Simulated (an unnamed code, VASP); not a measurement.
## Two plane-wave programs on CdF2

```
Cd F
1.0
     0.00000    2.52322    2.57419
     2.52322    0.00000    2.57419
     2.52322    2.52322    0.00000
Cd F
1 2
Direct
  0.00000 0.00000 0.00000
  0.25000 0.25000 0.25000
  0.75000 0.75000 0.75000
```

Alike in both runs: task single point; functional PBEsol; k mesh 8 × 8 × 8; occupations gaussian, width 0.05 eV; no spin polarisation.

|  | VASP | unnamed code |
| --- | --- | --- |
| version | VASP 6.6.1 | unnamed code |
| potentials or method | VASP PAW PBE potentials, release 64 (Cd, F) | scalar-relativistic, plane waves, PAW |
| plane-wave cutoff (eV) | 520 | 520 |
| valence electrons in the cell | 26 | 34 |

VASP gave:

```
gap on the k mesh at the Fermi level (eV) : 3.50
least direct gap on the mesh (eV)         : 3.67
```

Estimate the unnamed code's values.

gap on the k mesh at the Fermi level (eV): 3.55; least direct gap on the mesh (eV): 3.72.

VASP's potentials were made for PBE, not for PBEsol. VASP's potentials hold 26 valence electrons a cell and the unnamed code's 34, so a difference there can come from the potentials and not from the codes.

Time and hardware:

- unnamed code: 2.8 s of wall time on 1 thread of an Arm Neoverse V1, started by `dft run input.yaml --threads 1 --pin off --max-ram 2048MiB --backend cpu --events-out ev --progress --plain --runs-dir out`.

Each run was timed once on a shared host, so it is rough. A time includes anything else that the run computed. The unnamed code was a development build.
